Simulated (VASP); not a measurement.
Crystal: AlAsS3.

```
Al As S
1.0
    -3.51376    3.51376    4.99181
     3.51376   -3.51376    4.99181
     3.51376    3.51376   -4.99181
Al As S
2 2 6
Direct
  0.75000 0.25000 0.50000
  0.25000 0.75000 0.50000
  0.00000 0.00000 0.00000
  0.50000 0.50000 0.00000
  0.77096 0.27096 0.04191
  0.27096 0.22904 0.50000
  0.72904 0.77096 0.50000
  0.22904 0.72904 0.95809
  0.75000 0.75000 0.00000
  0.25000 0.25000 0.00000
```

```yaml
Program: VASP 6.6.1
Task: relaxation of cell and atoms
Functional: PBEsol
Potentials_or_basis: VASP PAW PBE potentials, release 64 (Al, As, S)
Cutoff: 600 eV
k_mesh: 4 × 4 × 4
Occupations: fermi-dirac, width 0.03 eV
Spin: no spin polarisation
```

At the start: pressure -7.8 GPa; volume 24.65 Å³/atom.

**Question.** How do energy, volume and symmetry change on relaxing?

**Answer.** Over 30 steps the energy falls by 400.9 meV/atom and the volume is 19.35 Å³/atom (-21.5 %); space group I4/mcm (No. 140, to 0.1 Å) before and after.

The path:
```csv
step,energy change (eV),largest force (eV/Å),pressure (GPa),volume (Å³)
1,0.0000,0.2585,-7.77,246.53
2,-1.3056,0.5701,-1.10,206.26
3,-1.3232,0.6094,0.12,202.09
4,-1.4083,0.7240,0.23,201.45
5,-1.7155,0.9851,0.54,199.51
6,-2.4446,1.3242,1.59,195.52
7,-2.4355,0.0589,10.62,187.04
8,-2.8949,1.2660,4.01,192.28
9,-2.8951,0.7366,7.19,189.44
10,-2.9583,1.0465,5.61,190.75
11,-2.9699,1.0270,5.64,190.75
12,-3.0025,0.9646,5.73,190.76
13,-3.0569,0.8288,5.91,190.77
14,-3.1181,0.5156,6.35,190.78
15,-3.1813,0.4997,5.96,191.25
16,-3.3530,0.4500,4.83,192.66
17,-3.6201,0.3549,2.77,195.47
18,-3.8867,0.1471,-0.74,201.08
19,-3.9060,0.0677,-1.74,202.93
20,-3.9063,0.0566,-1.87,203.18
21,-3.9213,0.0440,-1.71,202.35
22,-3.9597,0.0036,-1.21,199.88
23,-4.0016,0.0770,-0.06,194.97
24,-4.0039,0.1026,0.35,193.46
25,-4.0066,0.0881,0.13,193.69
26,-4.0077,0.0697,-0.12,193.97
27,-4.0083,0.0519,-0.07,193.79
28,-4.0089,0.0071,0.07,193.36
29,-4.0089,0.0099,0.07,193.39
30,-4.0090,0.0038,0.02,193.54
```

Final structure:
```
CELL_PARAMETERS angstrom
-3.27705 3.27705 4.50549
3.27705 -3.27705 4.50549
3.27705 3.27705 -4.50549
ATOMIC_POSITIONS crystal
Al 0.75000 0.25000 0.50000
Al 0.25000 0.75000 0.50000
As 0.00000 0.00000 0.00000
As 0.50000 0.50000 0.00000
S 0.84464 0.34464 0.18928
S 0.34464 0.15536 0.50000
S 0.65536 0.84464 0.50000
S 0.15536 0.65536 0.81072
S 0.75000 0.75000 0.00000
S 0.25000 0.25000 0.00000
```

Caveat: the volume moved by over 15 % at a fixed basis, so the end points are rough; the PAW data sets were made with another functional, which shifts forces and pressure a little.

The PBEsol cell relaxation behind this (10 atoms in its input) took 39 min on one MPI rank of AMD EPYC 7R13 (Zen 3). Launch command: `mpirun -np 1 vasp_std > vasp.out`. The host was shared, so the time is rough.
